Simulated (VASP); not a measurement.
# MnBr (Cmcm) in VASP: single point with PBE

Aim: the single point of MnBr with PBE.

All numbers are computed with VASP 6.6.1; they aren't measurements. Logs are shortened: lines on timing, memory, paths and dates and some standing lists are left out, and cuts for length are marked.

### 1 The cell of the first run

It takes space group Cmcm (No. 63, orthorhombic). The conventional cell has a = 3.415 Å, b = 16.312 Å, c = 3.443 Å, α = 90.00°, β = 90.00°, γ = 90.00°. Mn (site symmetry m2m) has 5 Br at 2.79 to 2.84 Å and 8 Mn at 2.83 to 3.44 Å within 3.7 Å. Within 3.7 Å of Br (site symmetry m2m) lie 5 Mn at 2.79 to 2.84 Å and 4 Br at 3.42 to 3.44 Å.

### 2 Single point, PBE, collinear spin, ferromagnetic start

Contents of INCAR:

```
PREC     = Accurate       # precision mode
ENCUT    = 520            # plane-wave cutoff, eV
EDIFF    = 1E-6           # SCF threshold, eV
ISMEAR   = 0              # smearing method
SIGMA    = 0.1            # smearing width, eV
LREAL    = False          # projectors in reciprocal space
LASPH    = True           # aspherical terms in the spheres
NELM     = 150            # most SCF steps
ALGO     = Normal         # electronic algorithm
ISIF     = 2              # what is computed and relaxed
LWAVE    = False          # write WAVECAR
LCHARG   = True           # write CHGCAR
ISPIN    = 2              # spin polarisation
MAGMOM   = 4.57 4.57 0 0  # initial moments
LORBIT   = 11             # projections on sites
LMAXMIX  = 4              # l up to which the mixer works
GGA      = PE             # functional
LELF     = True           # ELF
LVHAR    = True         
NBANDS   = 32             # bands
```

Contents of KPOINTS:

```
regular mesh
0
Gamma
  6 6 4
```

Contents of POSCAR:

```
MnBr
1.0
    1.7075755762     -8.1559111916      0.0000000000
    1.7075755762      8.1559111916      0.0000000000
    0.0000000000      0.0000000000      3.4434422083
Mn Br
2 2
Direct
    0.7949009860      0.2050990140      0.7500000000
    0.2050990140      0.7949009860      0.2500000000
    0.6210151377      0.3789848623      0.7500000000
    0.3789848623      0.6210151377      0.2500000000
```

Potentials or basis: VASP PAW PBE potentials, release 64 (Mn_pv, Br).

Launch:

```bash
$ cat potpaw_PBE.64/Mn_pv/POTCAR potpaw_PBE.64/Br/POTCAR > POTCAR
$ mpirun -np 1 vasp_std > vasp.out
```

OUTCAR:

```text
PREC = Accurate
   ENCUT = 520
   EDIFF = 1E-6
   ISMEAR = 0
   LREAL = False
   LASPH = True
   NELM = 150
   ISIF = 2
   ISPIN = 2
   LORBIT = 11
   GGA = PE

 ion  position               nearest neighbor table
   1  0.795  0.205  0.750-   4 2.79   4 2.79   4 2.79   4 2.79   2 2.83   2 2.83   2 2.83   2 2.83
                             3 2.84
   2  0.205  0.795  0.250-   3 2.79   3 2.79   3 2.79   3 2.79   1 2.83   1 2.83   1 2.83   1 2.83
                             4 2.84
   3  0.621  0.379  0.750-   2 2.79   2 2.79   2 2.79   2 2.79   1 2.84
   4  0.379  0.621  0.250-   1 2.79   1 2.79   1 2.79   1 2.79   2 2.84

  LATTYP: Found a base centered orthorhombic cell.
 ALAT       =     3.4151511524
 B/A-ratio  =     4.7763105219
 C/A-ratio  =     1.0082839835

  Lattice vectors:

 A1 = (   1.7075755762,  -8.1559111916,   0.0000000000)
 A2 = (   1.7075755762,   8.1559111916,   0.0000000000)
 A3 = (   0.0000000000,   0.0000000000,   3.4434422083)

Analysis of symmetry for initial positions (statically):
=====================================================================
 Subroutine PRICEL returns:
 Original cell was already a primitive cell.

 Routine SETGRP: Setting up the symmetry group for a
 base centered orthorhombic supercell.

 Subroutine GETGRP returns: Found  8 space group operations
 (whereof  4 operations were pure point group operations)
 out of a pool of  8 trial point group operations.

The static configuration has the point symmetry C_2h.
 The point group associated with its full space group is D_2h.

Analysis of symmetry for dynamics (positions and initial velocities):
=====================================================================
 Subroutine PRICEL returns:
 Original cell was already a primitive cell.

 Routine SETGRP: Setting up the symmetry group for a
 base centered orthorhombic supercell.

 Subroutine GETGRP returns: Found  8 space group operations
 (whereof  4 operations were pure point group operations)
 out of a pool of  8 trial point group operations.

The dynamic configuration has the point symmetry C_2h.
 The point group associated with its full space group is D_2h.

Analysis of structural, dynamic, and magnetic symmetry:
=====================================================================
 Subroutine PRICEL returns:
 Original cell was already a primitive cell.

 Routine SETGRP: Setting up the symmetry group for a
 base centered orthorhombic supercell.

 Subroutine GETGRP returns: Found  8 space group operations
 (whereof  4 operations were pure point group operations)
 out of a pool of  8 trial point group operations.

The overall configuration has the point symmetry C_2h.
 The point group associated with its full space group is D_2h.

 Subroutine INISYM returns: Found  8 space group operations
 (whereof  4 operations are pure point group operations),
 and found     1 'primitive' translations

----------------------------------------------------------------------------------------

                                     Primitive cell

  volume of cell :      95.9125

  direct lattice vectors                    reciprocal lattice vectors
     1.707575576 -8.155911192  0.000000000     0.292812808 -0.061305229  0.000000000
     1.707575576  8.155911192  0.000000000     0.292812808  0.061305229  0.000000000
     0.000000000  0.000000000  3.443442208     0.000000000  0.000000000  0.290407081

  length of vectors
     8.332748749  8.332748749  3.443442208     0.299161615  0.299161615  0.290407081

  position of ions in fractional coordinates (direct lattice)
     0.794900986  0.205099014  0.750000000
     0.205099014  0.794900986  0.250000000
     0.621015138  0.378984862  0.750000000
     0.378984862  0.621015138  0.250000000

  ion indices of the primitive-cell ions
   primitive index   ion index
                 1           1
                 2           2
                 3           3
                 4           4

----------------------------------------------------------------------------------------

 KPOINTS: regular mesh

Automatic generation of k-mesh.
 Grid dimensions read from file:
 generate k-points for:    6    6    4

 Generating k-lattice:

  Cartesian coordinates                     Fractional coordinates (reciprocal lattice)
     0.048802135 -0.010217538  0.000000000     0.166666667  0.000000000  0.000000000
     0.048802135  0.010217538  0.000000000     0.000000000  0.166666667  0.000000000
     0.000000000  0.000000000  0.072601770     0.000000000  0.000000000  0.250000000

  Length of vectors
     0.049860269  0.049860269  0.072601770

  Shift w.r.t. Gamma in fractional coordinates (k-lattice)
     0.000000000  0.000000000  0.000000000

 Subroutine IBZKPT returns following result:
 ===========================================

 Found     39 irreducible k-points:

 Following reciprocal coordinates:
            Coordinates               Weight
  0.000000  0.000000  0.000000      1.000000
  0.166667  0.000000  0.000000      4.000000
  0.333333  0.000000  0.000000      4.000000
  0.500000 -0.000000  0.000000      2.000000
  0.166667  0.166667  0.000000      2.000000
  0.333333  0.166667  0.000000      4.000000
[... 16 lines left out ...]
  0.333333  0.333333  0.250000      4.000000
  0.500000  0.333333  0.250000      8.000000
 [... further k-points ...]
   k-points           NKPTS =     39   k-points in BZ     NKDIM =     39   number of bands    NBANDS=     32
   number of dos      NEDOS =    301   number of ions     NIONS =      4
   total plane-waves  NPLWV = 114688
   dimension x,y,z NGX =    64 NGY =   64 NGZ =   28
   dimension x,y,z NGXF=   128 NGYF=  128 NGZF=   56
   ions per type =               2   2
   NGX,Y,Z   is equivalent  to a cutoff of  12.77, 12.77, 13.52 a.u.
   NGXF,Y,Z  is equivalent  to a cutoff of  25.54, 25.54, 27.04 a.u.
 SYSTEM =  unknown system
   PREC   = accura    normal or accurate (medium, high low for compatibility)
   ISTART =      0    job   : 0-new  1-cont  2-samecut
   ICHARG =      2    charge: 1-file 2-atom 10-const
   ISPIN  =      2    spin polarized calculation?
   LNONCOLLINEAR =      F non collinear calculations
   LSORBIT =      F    spin-orbit coupling
   LASPH  =      T    aspherical Exc in radial PAW
   ENCUT  =  520.0 eV  38.22 Ry    6.18 a.u.  15.49 15.49  6.40*2*pi/ulx,y,z
   NELM   =    150;   NELMIN=  2; NELMDL= -5     # of ELM steps
   EDIFF  = 0.1E-05   stopping-criterion for ELM
   LREAL  =      F    real-space projection
   EDIFFG = 0.1E-04   stopping-criterion for IOM
   NSW    =      0    number of steps for IOM
   IBRION =     -1    ionic relax: 0-MD 1-quasi-New 2-CG
   NFREE  =      0    steps in history (QN), initial steepest desc. (CG)
   ISIF   =      2    stress and relaxation
   ISYM   =      2    0-nonsym 1-usesym 2-fastsym
   POTIM  = 0.5000    time-step for ionic-motion
   TEBEG  =    0.0;   TEEND  =   0.0 temperature during run
   PSTRESS=    0.0 pullay stress
   NELECT =      40.0000    total number of electrons
   NUPDOWN=      -1.0000    fix difference up-down
   EMIN   =  10.00;   EMAX   =-10.00  energy-range for DOS
   EFERMI =   0.00;   METHOD = LEGACY
   ISMEAR =     0;   SIGMA  =   0.10  broadening in eV -4-tet -1-fermi 0-gaus
   EFERMI_NEDOS =   21; number of points for ismear=-14 and -15
   IALGO  =     38    algorithm
   IMIX   =      4    mixing-type and parameters
     AMIX     =   0.40;   BMIX     =  1.00
     AMIX_MAG =   1.60;   BMIX_MAG =  1.00
  volume/ion in A,a.u.               =      23.98       161.81
  Fermi-wavevector in a.u.,A,eV,Ry     =   1.223122  2.311365 20.354687  1.496027
  Thomas-Fermi vector in A             =   2.358244
   LORBIT       =     11    0 simple, 1 ext, 2 COOP (PROOUT), +10 PAW based schemes
   GGA     = PE    functional components
   LHFCALC =     F    Hartree Fock is set to
   AEXX    =    0.0000 exact exchange contribution
   IVDW    =     0    specifies the selected vdW correction
   LEPSILON=     F    determine dielectric tensor
   LRPA    =     F    only Hartree local field effects (RPA)
 spin polarized calculation
 Gauss-broadening in eV      SIGMA  =   0.10
  energy-cutoff  :      520.00
  volume of cell :       95.91
 maximum number of plane-waves:      2608
 NGX is ok and might be reduce to    64

 number of electron      39.9999997 magnetization       8.0907544

 Free energy of the ion-electron system (eV)
  ---------------------------------------------------
  ext. energy  EPLUGINS =         0.00000000
  ---------------------------------------------------
  free energy    TOTEN  =       -21.64686359 eV

  energy without entropy =      -21.64456723  energy(sigma->0) =      -21.64571541

 E-fermi :   3.8550     XC(G=0):  -9.1601

 val. band max:        3.8472052322   @ k =   0.1667   0.0000   0.0000
 cond. band min:       4.0121237718   @ k =   0.5000   0.3333   0.0000
 fundamental gap:      0.1649185396
 Fermi energy:         3.8550255975

 spin component 1

 k-point     1 :       0.0000    0.0000    0.0000
  band No.  band energies     occupation
      1     -45.8009      1.00000
      2     -45.7951      1.00000
      3     -45.7915      1.00000
      4     -45.7630      1.00000
      5     -45.7345      1.00000
      6     -45.7321      1.00000
[... 829 lines left out ...]
     31      12.0391      0.00000
     32      12.4820      0.00000

 [... further k-points ...]

 spin component 2

 k-point     1 :       0.0000    0.0000    0.0000
  band No.  band energies     occupation
      1     -41.7254      1.00000
      2     -41.6804      1.00000
      3     -41.6500      1.00000
      4     -41.6459      1.00000
      5     -41.5783      1.00000
      6     -41.5757      1.00000
[... 829 lines left out ...]
     31      12.5695      0.00000
     32      12.9914      0.00000

 [... further k-points ...]

------------------------ aborting loop because EDIFF is reached ----------------------------------------

  FORCE on cell =-STRESS in cart. coord.  units (eV):
  Direction    XX          YY          ZZ          XY          YZ          ZX
  --------------------------------------------------------------------------------------
  -------------------------------------------------------------------------------------
  Total        0.0355308     -0.0194008     -0.0144217      0.0000000     -0.0000000      0.0000000
  in kB        0.5935261     -0.3240828     -0.2409088      0.0000000     -0.0000000      0.0000000
  external PRESSURE =       0.0095115 kB  Pullay stress =       0.0000000 kB

 VOLUME and BASIS-vectors are now :
 -----------------------------------------------------------------------------
  energy-cutoff  :      520.00
  volume of cell :       95.91
      direct lattice vectors                 reciprocal lattice vectors
     1.707575576 -8.155911192  0.000000000     0.292812808 -0.061305229  0.000000000
     1.707575576  8.155911192  0.000000000     0.292812808  0.061305229  0.000000000
     0.000000000  0.000000000  3.443442208     0.000000000  0.000000000  0.290407081

 POSITION                                       TOTAL-FORCE (eV/Angst)
 -----------------------------------------------------------------------------------
      1.70758     -4.81037      2.58258         0.000000      0.001095     -0.000000
      1.70758      4.81037      0.86086         0.000000     -0.001095      0.000000
      1.70758     -1.97398      2.58258         0.000000     -0.005723      0.000000
      1.70758      1.97398      0.86086         0.000000      0.005723      0.000000
 -----------------------------------------------------------------------------------
    total drift:                                0.000000      0.000000      0.000000

  FREE ENERGIE OF THE ION-ELECTRON SYSTEM (eV)
  ---------------------------------------------------
  free  energy   TOTEN  =       -21.6468635858 eV

  energy  without entropy=      -21.6445672338  energy(sigma->0) =      -21.64571541

 total charge

# of ion       s       p       d       tot
------------------------------------------
    1        0.212   6.144   5.059  11.414
    2        0.212   6.144   5.059  11.414
    3        1.619   3.208   0.032   4.860
    4        1.619   3.208   0.032   4.860
--------------------------------------------------
tot          3.662  18.704  10.183  32.549

 magnetization (x)

# of ion       s       p       d       tot
------------------------------------------
    1       -0.001  -0.003   3.859   3.856
    2       -0.001  -0.003   3.859   3.856
    3        0.008   0.050   0.005   0.063
    4        0.008   0.050   0.005   0.063
--------------------------------------------------
tot          0.015   0.095   7.729   7.839
```

It took 4.2 min on 1 thread of AMD EPYC 9R45 (Zen 5), shared host; peak memory 0.49 GiB.

What came out:

| Item | Value |
| --- | --- |
| Free energy | -21.6469 eV |
| Pressure | 0.0 GPa |
| Largest force | 0.006 eV/Å |
| Net moment | 8.09 μB per cell |
| Site moments | Mn +3.86; Br +0.06 μB |
| Valence electrons inside the program's atomic spheres | Mn 11.41; Br 4.86 |

Forces on the atoms (eV/Å):
```
Mn   0.000  0.001  0.000
Mn   0.000 -0.001  0.000
Br   0.000 -0.006  0.000
Br   0.000  0.006  0.000
```

Caveat: the k points lie up to 0.46 Å⁻¹ apart; semilocal functionals often make such compounds metallic where correlation or magnetic order opens a gap, which also shifts bond lengths.
